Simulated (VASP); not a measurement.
# W2O (P4_2/mnm) in VASP: single point with PBE

Aim: the single point of W2O with PBE.

Program: VASP 6.6.1. These are calculated values, not measurements. Logs are shortened: lines on timing, memory, paths and dates and some standing lists are left out, and cuts for length are marked.

## 1. The cell of the first run

It takes space group P4_2/mnm (No. 136, tetragonal). The conventional cell has a = 4.890 Å, b = 4.890 Å, c = 3.295 Å, α = 90.00°, β = 90.00°, γ = 90.00°. W (site symmetry m2m) has 3 O at 2.09 to 2.14 Å and 1 W at 2.74 Å within 2.8 Å. O (site symmetry mmm) has 6 W at 2.09 to 2.14 Å within 2.8 Å.

## 2. Single point, PBE

INCAR

```
  PREC = Accurate
  ENCUT = 520
  EDIFF = 1E-7
  ISMEAR = 0
  SIGMA = 0.1
  LREAL = F
  LASPH = T
  NELM = 60
  ALGO = Normal
  ISIF = 2
  LWAVE = F
  LCHARG = F
  GGA = PE
  NBANDS = 43
```

KPOINTS

```
regular mesh
0
Gamma
  8 6 6
```

POSCAR

```
W2O
1.0
    0.0000000000      0.0000000000      3.2952223590
    4.8898110015      0.0000000000      0.0000000000
    0.0000000000      4.8898110015      0.0000000000
W O
4 2
Direct
    0.0000000000      0.3018393695      0.3018393695
    0.5000000000      0.1981606305      0.8018393695
    0.0000000000      0.6981606305      0.6981606305
    0.5000000000      0.8018393695      0.1981606305
    0.0000000000      0.0000000000      0.0000000000
    0.5000000000      0.5000000000      0.5000000000
```

Potentials or basis: VASP PAW PBE potentials, release 64 (W_sv, O).

Run with:

```bash
> cat potpaw_PBE.64/W_sv/POTCAR potpaw_PBE.64/O/POTCAR > POTCAR
> mpirun -np 1 vasp_std > vasp.out
```

OUTCAR:

```text
PREC = Accurate
   ENCUT = 520
   EDIFF = 1E-7
   ISMEAR = 0
   LREAL = F
   LASPH = T
   NELM = 60
   ISIF = 2
   GGA = PE

 ion  position               nearest neighbor table
   1  0.000  0.302  0.302-   5 2.09   6 2.14   6 2.14   3 2.74   4 2.99   2 2.99   4 2.99   2 2.99
                             4 2.99   2 2.99   2 2.99   4 2.99
   2  0.500  0.198  0.802-   6 2.09   5 2.14   5 2.14   4 2.74   1 2.99   1 2.99   3 2.99   1 2.99
                             3 2.99   3 2.99   1 2.99   3 2.99
   3  0.000  0.698  0.698-   5 2.09   6 2.14   6 2.14   1 2.74   4 2.99   4 2.99   2 2.99   2 2.99
                             4 2.99   2 2.99   4 2.99   2 2.99
   4  0.500  0.802  0.198-   6 2.09   5 2.14   5 2.14   2 2.74   3 2.99   3 2.99   1 2.99   1 2.99
                             3 2.99   1 2.99   3 2.99   1 2.99
   5  0.000  0.000  0.000-   1 2.09   3 2.09   2 2.14   4 2.14   2 2.14   4 2.14
   6  0.500  0.500  0.500-   2 2.09   4 2.09   3 2.14   1 2.14   1 2.14   3 2.14

  LATTYP: Found a simple tetragonal cell.
 ALAT       =     4.8898110015
 C/A-ratio  =     0.6738956491

  Lattice vectors:

 A1 = (   4.8898110015,   0.0000000000,   0.0000000000)
 A2 = (   0.0000000000,   4.8898110015,   0.0000000000)
 A3 = (   0.0000000000,   0.0000000000,   3.2952223590)

Analysis of symmetry for initial positions (statically):
=====================================================================
 Subroutine PRICEL returns:
 Original cell was already a primitive cell.

 Routine SETGRP: Setting up the symmetry group for a
 simple tetragonal supercell.

 Subroutine GETGRP returns: Found 16 space group operations
 (whereof  8 operations were pure point group operations)
 out of a pool of 16 trial point group operations.

The static configuration has the point symmetry D_2h.
 The point group associated with its full space group is D_4h.

Analysis of symmetry for dynamics (positions and initial velocities):
=====================================================================
 Subroutine PRICEL returns:
 Original cell was already a primitive cell.

 Routine SETGRP: Setting up the symmetry group for a
 simple tetragonal supercell.

 Subroutine GETGRP returns: Found 16 space group operations
 (whereof  8 operations were pure point group operations)
 out of a pool of 16 trial point group operations.

The dynamic configuration has the point symmetry D_2h.
 The point group associated with its full space group is D_4h.

 Subroutine INISYM returns: Found 16 space group operations
 (whereof  8 operations are pure point group operations),
 and found     1 'primitive' translations

----------------------------------------------------------------------------------------

                                     Primitive cell

  volume of cell :      78.7896

  direct lattice vectors                    reciprocal lattice vectors
     0.000000000  0.000000000  3.295222359     0.000000000  0.000000000  0.303469657
     4.889811002  0.000000000  0.000000000     0.204506882  0.000000000  0.000000000
     0.000000000  4.889811002  0.000000000     0.000000000  0.204506882  0.000000000

  length of vectors
     3.295222359  4.889811002  4.889811002     0.303469657  0.204506882  0.204506882

  position of ions in fractional coordinates (direct lattice)
     0.000000000  0.301839370  0.301839370
     0.500000000  0.198160630  0.801839370
     0.000000000  0.698160630  0.698160630
     0.500000000  0.801839370  0.198160630
     0.000000000  0.000000000  0.000000000
     0.500000000  0.500000000  0.500000000

  ion indices of the primitive-cell ions
   primitive index   ion index
                 1           1
                 2           2
                 3           3
                 4           4
                 5           5
                 6           6

----------------------------------------------------------------------------------------

 KPOINTS: regular mesh

Automatic generation of k-mesh.
 Grid dimensions read from file:
 generate k-points for:    8    6    6

 Generating k-lattice:

  Cartesian coordinates                     Fractional coordinates (reciprocal lattice)
     0.000000000  0.000000000  0.037933707     0.125000000  0.000000000  0.000000000
     0.034084480  0.000000000  0.000000000     0.000000000  0.166666667  0.000000000
     0.000000000  0.034084480  0.000000000     0.000000000  0.000000000  0.166666667

  Length of vectors
     0.037933707  0.034084480  0.034084480

  Shift w.r.t. Gamma in fractional coordinates (k-lattice)
     0.000000000  0.000000000  0.000000000

 Subroutine IBZKPT returns following result:
 ===========================================

 Found     50 irreducible k-points:

 Following reciprocal coordinates:
            Coordinates               Weight
  0.000000  0.000000  0.000000      1.000000
  0.125000  0.000000  0.000000      2.000000
  0.250000  0.000000  0.000000      2.000000
  0.375000  0.000000  0.000000      2.000000
  0.500000  0.000000  0.000000      1.000000
  0.000000  0.166667  0.000000      4.000000
[... 16 lines left out ...]
  0.250000  0.166667  0.166667      8.000000
  0.375000  0.166667  0.166667      8.000000
 [... further k-points ...]
   k-points           NKPTS =     50   k-points in BZ     NKDIM =     50   number of bands    NBANDS=     43
   number of dos      NEDOS =    301   number of ions     NIONS =      6
   total plane-waves  NPLWV =  36288
   dimension x,y,z NGX =    28 NGY =   36 NGZ =   36
   dimension x,y,z NGXF=    56 NGYF=   72 NGZF=   72
   ions per type =               4   2
   NGX,Y,Z   is equivalent  to a cutoff of  14.13, 12.24, 12.24 a.u.
   NGXF,Y,Z  is equivalent  to a cutoff of  28.25, 24.48, 24.48 a.u.
 SYSTEM =  unknown system
   PREC   = accura    normal or accurate (medium, high low for compatibility)
   ISTART =      0    job   : 0-new  1-cont  2-samecut
   ICHARG =      2    charge: 1-file 2-atom 10-const
   ISPIN  =      1    spin polarized calculation?
   LNONCOLLINEAR =      F non collinear calculations
   LSORBIT =      F    spin-orbit coupling
   LASPH  =      T    aspherical Exc in radial PAW
   ENCUT  =  520.0 eV  38.22 Ry    6.18 a.u.   6.13  9.09  9.09*2*pi/ulx,y,z
   NELM   =     60;   NELMIN=  2; NELMDL= -5     # of ELM steps
   EDIFF  = 0.1E-06   stopping-criterion for ELM
   LREAL  =      F    real-space projection
   EDIFFG = 0.1E-05   stopping-criterion for IOM
   NSW    =      0    number of steps for IOM
   IBRION =     -1    ionic relax: 0-MD 1-quasi-New 2-CG
   NFREE  =      0    steps in history (QN), initial steepest desc. (CG)
   ISIF   =      2    stress and relaxation
   ISYM   =      2    0-nonsym 1-usesym 2-fastsym
   POTIM  = 0.5000    time-step for ionic-motion
   TEBEG  =    0.0;   TEEND  =   0.0 temperature during run
   PSTRESS=    0.0 pullay stress
   NELECT =      68.0000    total number of electrons
   NUPDOWN=      -1.0000    fix difference up-down
   EMIN   =  10.00;   EMAX   =-10.00  energy-range for DOS
   EFERMI =   0.00;   METHOD = LEGACY
   ISMEAR =     0;   SIGMA  =   0.10  broadening in eV -4-tet -1-fermi 0-gaus
   EFERMI_NEDOS =   21; number of points for ismear=-14 and -15
   IALGO  =     38    algorithm
   IMIX   =      4    mixing-type and parameters
     AMIX     =   0.40;   BMIX     =  1.00
     AMIX_MAG =   1.60;   BMIX_MAG =  1.00
  volume/ion in A,a.u.               =      13.13        88.62
  Fermi-wavevector in a.u.,A,eV,Ry     =   1.558672  2.945464 33.054805  2.429460
  Thomas-Fermi vector in A             =   2.662143
   LORBIT       =      0    0 simple, 1 ext, 2 COOP (PROOUT), +10 PAW based schemes
   GGA     = PE    functional components
   LHFCALC =     F    Hartree Fock is set to
   AEXX    =    0.0000 exact exchange contribution
   IVDW    =     0    specifies the selected vdW correction
   LEPSILON=     F    determine dielectric tensor
   LRPA    =     F    only Hartree local field effects (RPA)
 non-spin polarized calculation
 Gauss-broadening in eV      SIGMA  =   0.10
  energy-cutoff  :      520.00
  volume of cell :       78.79
 maximum number of plane-waves:      2144
 NGX is ok and might be reduce to    28

 number of electron      67.9999999 magnetization

 Free energy of the ion-electron system (eV)
  ---------------------------------------------------
  ext. energy  EPLUGINS =         0.00000000
  ---------------------------------------------------
  free energy    TOTEN  =       -59.98450329 eV

  energy without entropy =      -59.96063956  energy(sigma->0) =      -59.97257143

 E-fermi :  11.2600     XC(G=0): -13.2621

 val. band max:       11.2552693527   @ k =   0.2500   0.5000   0.1667
 cond. band min:      11.2662158330   @ k =   0.3750   0.5000   0.1667
 fundamental gap:      0.0109464803
 Fermi energy:        11.2600237944

 k-point     1 :       0.0000    0.0000    0.0000
  band No.  band energies     occupation
      1     -63.8241      2.00000
      2     -63.7521      2.00000
      3     -63.7521      2.00000
      4     -63.7459      2.00000
      5     -28.8597      2.00000
      6     -28.2504      2.00000
[... 35 lines left out ...]
     42      14.1634      0.00000
     43      14.3677      0.00000

 k-point     2 :       0.1250    0.0000    0.0000
  band No.  band energies     occupation
      1     -63.8204      2.00000
      2     -63.7513      2.00000
      3     -63.7513      2.00000
      4     -63.7481      2.00000
      5     -28.8328      2.00000
      6     -28.2605      2.00000
[... 35 lines left out ...]
     42      14.1386      0.00000
     43      14.4627      0.00000

 k-point     3 :       0.2500    0.0000    0.0000
  band No.  band energies     occupation
      1     -63.8100      2.00000
      2     -63.7547      2.00000
      3     -63.7495      2.00000
      4     -63.7495      2.00000
      5     -28.7574      2.00000
      6     -28.2771      2.00000
[... 919 lines left out ...]
      6     -28.3798      2.00000
[... 35 lines left out ...]
     42      14.0953      0.00000
     43      14.3065      0.00000

 k-point    24 :       0.3750    0.1667    0.1667
  band No.  band energies     occupation
      1     -63.7919      2.00000
      2     -63.7696      2.00000
      3     -63.7481      2.00000
      4     -63.7468      2.00000
      5     -28.6266      2.00000
      6     -28.4172      2.00000
[... 35 lines left out ...]
     42      14.1272      0.00000
     43      14.3601      0.00000

 [... further k-points ...]
[... 5 lines left out ...]
  --------------------------------------------------------------------------------------
  -------------------------------------------------------------------------------------
  Total        0.5790843      0.5790843      0.8147488      0.0000000      0.0000000      0.0000000
  in kB       11.7756119     11.7756119     16.5678233      0.0000000      0.0000000      0.0000000
  external PRESSURE =      13.3730157 kB  Pullay stress =       0.0000000 kB

 VOLUME and BASIS-vectors are now :
 -----------------------------------------------------------------------------
  energy-cutoff  :      520.00
  volume of cell :       78.79
      direct lattice vectors                 reciprocal lattice vectors
     0.000000000  0.000000000  3.295222359     0.000000000  0.000000000  0.303469657
     4.889811002  0.000000000  0.000000000     0.204506882  0.000000000  0.000000000
     0.000000000  4.889811002  0.000000000     0.000000000  0.204506882  0.000000000

 POSITION                                       TOTAL-FORCE (eV/Angst)
 -----------------------------------------------------------------------------------
      1.47594      1.47594      0.00000        -0.070922     -0.070922      0.000000
      0.96897      3.92084      1.64761         0.070922     -0.070922      0.000000
      3.41387      3.41387      0.00000         0.070922      0.070922      0.000000
      3.92084      0.96897      1.64761        -0.070922      0.070922     -0.000000
      0.00000      0.00000      0.00000         0.000000      0.000000      0.000000
      2.44491      2.44491      1.64761         0.000000      0.000000      0.000000
 -----------------------------------------------------------------------------------
    total drift:                                0.000000      0.000000      0.000000

  FREE ENERGIE OF THE ION-ELECTRON SYSTEM (eV)
  ---------------------------------------------------
  free  energy   TOTEN  =       -59.9845032935 eV

  energy  without entropy=      -59.9606395574  energy(sigma->0) =      -59.97257143
```

It took 84 s on 1 thread of Intel Xeon 6975P-C (Granite Rapids), shared host; peak memory 0.26 GiB.

What came out:

* Free energy: -59.9845 eV
* Pressure: 1.3 GPa
* Largest force: 0.100 eV/Å
* Band gap on the k mesh: zero (bands 34 and 35 overlap by 1.62 eV)

Forces on the atoms (eV/Å):
```
W   -0.071 -0.071  0.000
W    0.071 -0.071  0.000
W    0.071  0.071  0.000
W   -0.071  0.071  0.000
O    0.000  0.000  0.000
O    0.000  0.000  0.000
```

Caveat: spin-orbit coupling is left out, which moves the levels of the heavy elements.
